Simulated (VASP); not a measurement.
# Ga2O3 (C2/m) in VASP: single point with PBE

Aim: the single point of Ga2O3 with PBE.

Everything below comes from runs of VASP 6.6.1. Logs are shortened: lines on timing, memory, paths and dates and some standing lists are left out, and cuts for length are marked.

**1. The cell of the first run**

The structure is monoclinic, space group C2/m (No. 12). The conventional cell has a = 12.576 Å, b = 3.114 Å, c = 5.936 Å, α = 90.00°, β = 103.70°, γ = 90.00°. Ga (site symmetry m) has 4 O at 1.88 to 1.91 Å within 2.5 Å. Within 2.6 Å of Ga (site symmetry m) lie 6 O at 1.99 to 2.13 Å. O (site symmetry m) has 3 Ga at 1.88 to 1.99 Å within 2.5 Å. Within 2.5 Å of O (site symmetry m) lie 4 Ga at 1.91 to 2.13 Å. Within 2.5 Å of O (site symmetry m) lie 3 Ga at 1.88 to 1.99 Å.

**2. Single point, PBE (11.29 Å³/atom)**

File INCAR:

```
PREC = Accurate ; ENCUT = 520
EDIFF = 1E-6 ; ISMEAR = 0
SIGMA = 0.01 ; LREAL = False
LASPH = True ; NELM = 80
ALGO = Normal ; ISIF = 2
LWAVE = False ; LCHARG = False
GGA = PE ; NBANDS = 55
```

File KPOINTS:

```
Automatic mesh
0
Gamma
  8 8 4
```

File POSCAR:

```
Ga2O3
1.0
    6.2877754221     -1.5570379462      0.0113275094
    6.2877754221      1.5570379462      0.0113275094
   -1.4165732664      0.0000000000      5.7640435406
Ga O
4 6
Direct
    0.0899373068      0.0899373068      0.7947196860
    0.9100626932      0.9100626932      0.2052803140
    0.6585045080      0.6585045080      0.3141213881
    0.3414954920      0.3414954920      0.6858786119
    0.1635405122      0.1635405122      0.1091761198
    0.8364594878      0.8364594878      0.8908238802
    0.1736928845      0.1736928845      0.5643127242
    0.8263071155      0.8263071155      0.4356872758
    0.4960120213      0.4960120213      0.2566442850
    0.5039879787      0.5039879787      0.7433557150
```

Potentials or basis: VASP PAW PBE potentials, release 64 (Ga_d, O).

Command:

```
$ cat potpaw_PBE.64/Ga_d/POTCAR potpaw_PBE.64/O/POTCAR > POTCAR
$ mpirun -np 1 vasp_std > vasp.out
```

OUTCAR:

```text
PREC = Accurate
   ENCUT = 520
   EDIFF = 1E-6
   ISMEAR = 0
   LREAL = False
   LASPH = True
   NELM = 80
   ISIF = 2
   GGA = PE

 ion  position               nearest neighbor table
   1  0.090  0.090  0.795-   5 1.88  10 1.88  10 1.88   7 1.91
   2  0.910  0.910  0.205-   6 1.88   9 1.88   9 1.88   8 1.91
   3  0.659  0.659  0.314-   5 1.99   5 1.99   9 1.99   8 2.06   7 2.13   7 2.13
   4  0.341  0.341  0.686-   6 1.99   6 1.99  10 1.99   7 2.06   8 2.13   8 2.13
   5  0.164  0.164  0.109-   1 1.88   3 1.99   3 1.99
   6  0.836  0.836  0.891-   2 1.88   4 1.99   4 1.99
   7  0.174  0.174  0.564-   1 1.91   4 2.06   3 2.13   3 2.13
   8  0.826  0.826  0.436-   2 1.91   3 2.06   4 2.13   4 2.13
   9  0.496  0.496  0.257-   2 1.88   2 1.88   3 1.99
  10  0.504  0.504  0.743-   1 1.88   1 1.88   4 1.99

  LATTYP: Found a base centered monoclinic cell.
 ALAT       =    12.5755712508
 B/A-ratio  =     0.2476289808
 C/A-ratio  =     0.4719913174
 COS(beta)  =    -0.2369088814

  Lattice vectors:

 A1 = (   6.2877754221,  -1.5570379462,   0.0113275094)
 A2 = (   6.2877754221,   1.5570379462,   0.0113275094)
 A3 = (  -1.4165732664,   0.0000000000,   5.7640435406)

Analysis of symmetry for initial positions (statically):
=====================================================================
 Subroutine PRICEL returns:
 Original cell was already a primitive cell.

 Routine SETGRP: Setting up the symmetry group for a
 base centered monoclinic supercell.

 Subroutine GETGRP returns: Found  4 space group operations
 (whereof  4 operations were pure point group operations)
 out of a pool of  4 trial point group operations.

The static configuration has the point symmetry C_2h.

Analysis of symmetry for dynamics (positions and initial velocities):
=====================================================================
 Subroutine PRICEL returns:
 Original cell was already a primitive cell.

 Routine SETGRP: Setting up the symmetry group for a
 base centered monoclinic supercell.

 Subroutine GETGRP returns: Found  4 space group operations
 (whereof  4 operations were pure point group operations)
 out of a pool of  4 trial point group operations.

The dynamic configuration has the point symmetry C_2h.

 Subroutine INISYM returns: Found  4 space group operations
 (whereof  4 operations are pure point group operations),
 and found     1 'primitive' translations

----------------------------------------------------------------------------------------

                                     Primitive cell

  volume of cell :     112.9135

  direct lattice vectors                    reciprocal lattice vectors
     6.287775422 -1.557037946  0.011327509     0.079484189 -0.321122553  0.019534061
     6.287775422  1.557037946  0.011327509     0.079484189  0.321122553  0.019534061
    -1.416573266  0.000000000  5.764043541    -0.000312405  0.000000000  0.173412544

  length of vectors
     6.477701385  6.477701385  5.935560442     0.331389513  0.331389513  0.173412826

  position of ions in fractional coordinates (direct lattice)
     0.089937307  0.089937307  0.794719686
     0.910062693  0.910062693  0.205280314
     0.658504508  0.658504508  0.314121388
     0.341495492  0.341495492  0.685878612
     0.163540512  0.163540512  0.109176120
     0.836459488  0.836459488  0.890823880
     0.173692884  0.173692884  0.564312724
     0.826307116  0.826307116  0.435687276
     0.496012021  0.496012021  0.256644285
     0.503987979  0.503987979  0.743355715

  ion indices of the primitive-cell ions
   primitive index   ion index
                 1           1
                 2           2
                 3           3
                 4           4
                 5           5
                 6           6
                 7           7
                 8           8
                 9           9
                10          10

----------------------------------------------------------------------------------------

 KPOINTS: Automatic mesh

Automatic generation of k-mesh.
 Grid dimensions read from file:
 generate k-points for:    8    8    4

 Generating k-lattice:

  Cartesian coordinates                     Fractional coordinates (reciprocal lattice)
     0.009935524 -0.040140319  0.002441758     0.125000000  0.000000000 -0.000000000
     0.009935524  0.040140319  0.002441758     0.000000000  0.125000000 -0.000000000
    -0.000078101  0.000000000  0.043353136     0.000000000  0.000000000  0.250000000

  Length of vectors
     0.041423689  0.041423689  0.043353206

  Shift w.r.t. Gamma in fractional coordinates (k-lattice)
     0.000000000  0.000000000  0.000000000

 Subroutine IBZKPT returns following result:
 ===========================================

 Found     78 irreducible k-points:

 Following reciprocal coordinates:
            Coordinates               Weight
  0.000000  0.000000  0.000000      1.000000
  0.125000 -0.000000 -0.000000      4.000000
  0.250000 -0.000000 -0.000000      4.000000
  0.375000  0.000000 -0.000000      4.000000
  0.500000 -0.000000 -0.000000      2.000000
  0.125000  0.125000  0.000000      2.000000
[... 16 lines left out ...]
  0.125000  0.000000  0.250000      4.000000
  0.250000 -0.000000  0.250000      4.000000
 [... further k-points ...]
   k-points           NKPTS =     78   k-points in BZ     NKDIM =     78   number of bands    NBANDS=     55
   number of dos      NEDOS =    301   number of ions     NIONS =     10
   total plane-waves  NPLWV = 110592
   dimension x,y,z NGX =    48 NGY =   48 NGZ =   48
   dimension x,y,z NGXF=    96 NGYF=   96 NGZF=   96
   ions per type =               4   6
   NGX,Y,Z   is equivalent  to a cutoff of  12.32, 12.32, 13.44 a.u.
   NGXF,Y,Z  is equivalent  to a cutoff of  24.64, 24.64, 26.89 a.u.
 SYSTEM =  unknown system
   PREC   = accura    normal or accurate (medium, high low for compatibility)
   ISTART =      0    job   : 0-new  1-cont  2-samecut
   ICHARG =      2    charge: 1-file 2-atom 10-const
   ISPIN  =      1    spin polarized calculation?
   LNONCOLLINEAR =      F non collinear calculations
   LSORBIT =      F    spin-orbit coupling
   LASPH  =      T    aspherical Exc in radial PAW
   ENCUT  =  520.0 eV  38.22 Ry    6.18 a.u.  12.04 12.04 11.04*2*pi/ulx,y,z
   NELM   =     80;   NELMIN=  2; NELMDL= -5     # of ELM steps
   EDIFF  = 0.1E-05   stopping-criterion for ELM
   LREAL  =      F    real-space projection
   EDIFFG = 0.1E-04   stopping-criterion for IOM
   NSW    =      0    number of steps for IOM
   IBRION =     -1    ionic relax: 0-MD 1-quasi-New 2-CG
   NFREE  =      0    steps in history (QN), initial steepest desc. (CG)
   ISIF   =      2    stress and relaxation
   ISYM   =      2    0-nonsym 1-usesym 2-fastsym
   POTIM  = 0.5000    time-step for ionic-motion
   TEBEG  =    0.0;   TEEND  =   0.0 temperature during run
   PSTRESS=    0.0 pullay stress
   NELECT =      88.0000    total number of electrons
   NUPDOWN=      -1.0000    fix difference up-down
   EMIN   =  10.00;   EMAX   =-10.00  energy-range for DOS
   EFERMI =   0.00;   METHOD = LEGACY
   ISMEAR =     0;   SIGMA  =   0.01  broadening in eV -4-tet -1-fermi 0-gaus
   EFERMI_NEDOS =   21; number of points for ismear=-14 and -15
   IALGO  =     38    algorithm
   IMIX   =      4    mixing-type and parameters
     AMIX     =   0.40;   BMIX     =  1.00
     AMIX_MAG =   1.60;   BMIX_MAG =  1.00
  volume/ion in A,a.u.               =      11.29        76.20
  Fermi-wavevector in a.u.,A,eV,Ry     =   1.506563  2.846990 30.881559  2.269731
  Thomas-Fermi vector in A             =   2.617264
   LORBIT       =      0    0 simple, 1 ext, 2 COOP (PROOUT), +10 PAW based schemes
   GGA     = PE    functional components
   LHFCALC =     F    Hartree Fock is set to
   AEXX    =    0.0000 exact exchange contribution
   IVDW    =     0    specifies the selected vdW correction
   LEPSILON=     F    determine dielectric tensor
   LRPA    =     F    only Hartree local field effects (RPA)
 non-spin polarized calculation
 Gauss-broadening in eV      SIGMA  =   0.01
  energy-cutoff  :      520.00
  volume of cell :      112.91
 maximum number of plane-waves:      3066
   NGX = 25   NGY = 25   NGZ = 23

 number of electron      87.9999982 magnetization

 Free energy of the ion-electron system (eV)
  ---------------------------------------------------
  ext. energy  EPLUGINS =         0.00000000
  ---------------------------------------------------
  free energy    TOTEN  =       -59.64276063 eV

  energy without entropy =      -59.64276063  energy(sigma->0) =      -59.64276063

 E-fermi :   3.2782     XC(G=0): -11.2156

 val. band max:        3.1699654393   @ k =   0.5000   0.3750   0.5000
 cond. band min:       4.9140879237   @ k =   0.0000   0.0000   0.0000
 fundamental gap:      1.7441224844
 Fermi energy:         3.2782040965

 k-point     1 :       0.0000    0.0000    0.0000
  band No.  band energies     occupation
      1     -15.2623      2.00000
      2     -14.2652      2.00000
      3     -14.2363      2.00000
      4     -14.1373      2.00000
      5     -13.7188      2.00000
      6     -13.7105      2.00000
[... 47 lines left out ...]
     54      14.9157      0.00000
     55      15.0891      0.00000

 k-point     2 :       0.1250   -0.0000   -0.0000
  band No.  band energies     occupation
      1     -15.1561      2.00000
      2     -14.2396      2.00000
      3     -14.2236      2.00000
      4     -14.0666      2.00000
      5     -13.7238      2.00000
      6     -13.7123      2.00000
[... 47 lines left out ...]
     54      14.0514      0.00000
     55      14.3493      0.00000

 k-point     3 :       0.2500   -0.0000   -0.0000
  band No.  band energies     occupation
      1     -14.8707      2.00000
      2     -14.1978      2.00000
      3     -14.1282      2.00000
      4     -13.9615      2.00000
      5     -13.7314      2.00000
      6     -13.7168      2.00000
[... 1152 lines left out ...]
 k-point    23 :       0.1250    0.0000    0.2500
  band No.  band energies     occupation
      1     -15.0538      2.00000
      2     -14.4040      2.00000
      3     -14.2389      2.00000
      4     -13.9946      2.00000
      5     -13.7705      2.00000
      6     -13.6859      2.00000
[... 47 lines left out ...]
     54      14.3250      0.00000
     55      14.7037      0.00000

 k-point    24 :       0.2500   -0.0000    0.2500
  band No.  band energies     occupation
      1     -14.7765      2.00000
      2     -14.2935      2.00000
      3     -14.1599      2.00000
      4     -13.9241      2.00000
      5     -13.7702      2.00000
      6     -13.6991      2.00000
[... 47 lines left out ...]
     54      13.4161      0.00000
     55      14.5133      0.00000

 [... further k-points ...]

------------------------ aborting loop because EDIFF is reached ----------------------------------------

  FORCE on cell =-STRESS in cart. coord.  units (eV):
  Direction    XX          YY          ZZ          XY          YZ          ZX
  --------------------------------------------------------------------------------------
  -------------------------------------------------------------------------------------
  Total       -2.8487543     -3.2970756     -3.0611196      0.0000000      0.0000000     -0.0432586
  in kB      -40.4221935    -46.7836156    -43.4355345      0.0000000      0.0000000     -0.6138142
  external PRESSURE =     -43.5471146 kB  Pullay stress =       0.0000000 kB

 VOLUME and BASIS-vectors are now :
 -----------------------------------------------------------------------------
  energy-cutoff  :      520.00
  volume of cell :      112.91
      direct lattice vectors                 reciprocal lattice vectors
     6.287775422 -1.557037946  0.011327509     0.079484189 -0.321122553  0.019534061
     6.287775422  1.557037946  0.011327509     0.079484189  0.321122553  0.019534061
    -1.416573266  0.000000000  5.764043541    -0.000312405  0.000000000  0.173412544

 POSITION                                       TOTAL-FORCE (eV/Angst)
 -----------------------------------------------------------------------------------
      0.00523      0.00000      4.58284        -0.072758      0.000000      0.022040
     11.15375      0.00000      1.20386         0.072758      0.000000     -0.022040
      7.83608      0.00000      1.82553        -0.007187      0.000000     -0.054190
      3.32290      0.00000      3.96117         0.007187      0.000000      0.054190
      1.90196      0.00000      0.63300        -0.114160      0.000000     -0.016641
      9.25702      0.00000      5.15370         0.114160      0.000000      0.016641
      1.38489      0.00000      3.25666         0.010184      0.000000      0.029768
      9.77408      0.00000      2.53004        -0.010184      0.000000     -0.029768
      5.87407      0.00000      1.49055        -0.113767      0.000000     -0.042223
      5.28491      0.00000      4.29615         0.113767      0.000000      0.042223
 -----------------------------------------------------------------------------------
    total drift:                               -0.000000     -0.000000     -0.000000

  FREE ENERGIE OF THE ION-ELECTRON SYSTEM (eV)
  ---------------------------------------------------
  free  energy   TOTEN  =       -59.6427606297 eV

  energy  without entropy=      -59.6427606297  energy(sigma->0) =      -59.64276063
```

Run time: 14 min. Hardware: 1 thread of Intel Xeon (Emerald Rapids), shared host; peak memory 0.55 GiB.

What came out:

* Free energy: -59.6428 eV
* Pressure: -4.4 GPa
* Largest force: 0.121 eV/Å
* Band gap on the k mesh: 1.74 eV (least direct gap 1.77 eV)

Forces on the atoms (eV/Å):
```
Ga  -0.073  0.000  0.022
Ga   0.073  0.000 -0.022
Ga  -0.007  0.000 -0.054
Ga   0.007  0.000  0.054
O   -0.114  0.000 -0.017
O    0.114  0.000  0.017
O    0.010  0.000  0.030
O   -0.010  0.000 -0.030
O   -0.114  0.000 -0.042
O    0.114  0.000  0.042
```

Stress tensor (GPa, compression positive):
```
-4.04  0.00 -0.06
 0.00 -4.68  0.00
-0.06  0.00 -4.34
```

Levels at points of the mesh, in eV from the valence-band top:
```tsv
k point	band 42	band 43	band 44	band 45	band 46	band 47
(0.00, 0.00, 0.00)	-0.46	-0.28	-0.02	1.74	5.12	5.98
(0.50, 0.00, 0.00)	-0.67	-0.47	-0.09	5.13	5.87	6.52
(0.50, 0.50, 0.00)	-0.68	-0.41	-0.13	3.94	4.15	5.47
(0.00, 0.00, 0.50)	-0.56	-0.55	-0.29	4.09	4.30	6.00
(0.50, 0.00, 0.50)	-0.93	-0.67	-0.58	6.18	6.25	7.18
(0.50, 0.50, 0.50)	-0.64	-0.57	0.00	4.47	4.74	5.54
```

Caveat: the cell stands under tension.
